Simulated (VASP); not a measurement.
A run of VASP 6.6.1 is set up as follows.

File INCAR:

```
SYSTEM = TiCo2
PREC = Accurate
ENCUT = 520
EDIFF = 1E-6
ISMEAR = 0
SIGMA = 0.15
LREAL = .FALSE.
LASPH = .TRUE.
NELM = 100
ALGO = Fast
ISIF = 2
LWAVE = .FALSE.
LCHARG = .TRUE.
GGA = PS
LELF = .TRUE.
LVHAR = .TRUE.
NBANDS = 39
```

The input KPOINTS:

```
Automatic mesh
0
G
  12 12 12
  0 0 0
```

The input POSCAR:

```
TiCo2
1.0
    0.0000000000      3.0142128540      3.1452655868
    3.0142128540      0.0000000000      3.1452655868
    3.0142128540      3.0142128540      0.0000000000
Ti Co
2 4
Direct
    0.5000000000      0.5000000000      0.5000000000
    0.7500000000      0.7500000000      0.7500000000
    0.1250000000      0.1250000000      0.1250000000
    0.6250000000      0.1250000000      0.1250000000
    0.1250000000      0.1250000000      0.6250000000
    0.1250000000      0.6250000000      0.1250000000
```

Potentials or basis: VASP PAW PBE potentials, release 64 (Ti_sv, Co).

Command:

```console
$ cat potpaw_PBE.64/Ti_sv/POTCAR potpaw_PBE.64/Co/POTCAR > POTCAR
$ mpirun -np 1 vasp_std > vasp.out
```

Task: What does it give for the band gap on the k mesh?

Result: Zero (bands 30 and 31 overlap by 0.95 eV).

Task: Predict the pressure.

Result: 73.7 GPa.

Stress tensor (GPa, compression positive):
```
78.44  0.00  0.00
 0.00 78.44  0.00
 0.00  0.00 64.35
```

Caveat: the cell differs from its parent crystal (strain -0.080 along x and y, -0.040 along z); the cell stands under pressure; the PAW data sets were made with another functional, which shifts forces and pressure a little; the run has no spin polarisation. Spin polarisation is off, so any magnetic state and its effect on volume and gap are missing.

The PBEsol single point behind this (6 atoms in its input) took 18 min of wall time on one MPI rank of Intel Xeon 8259CL. The host was shared with other jobs.
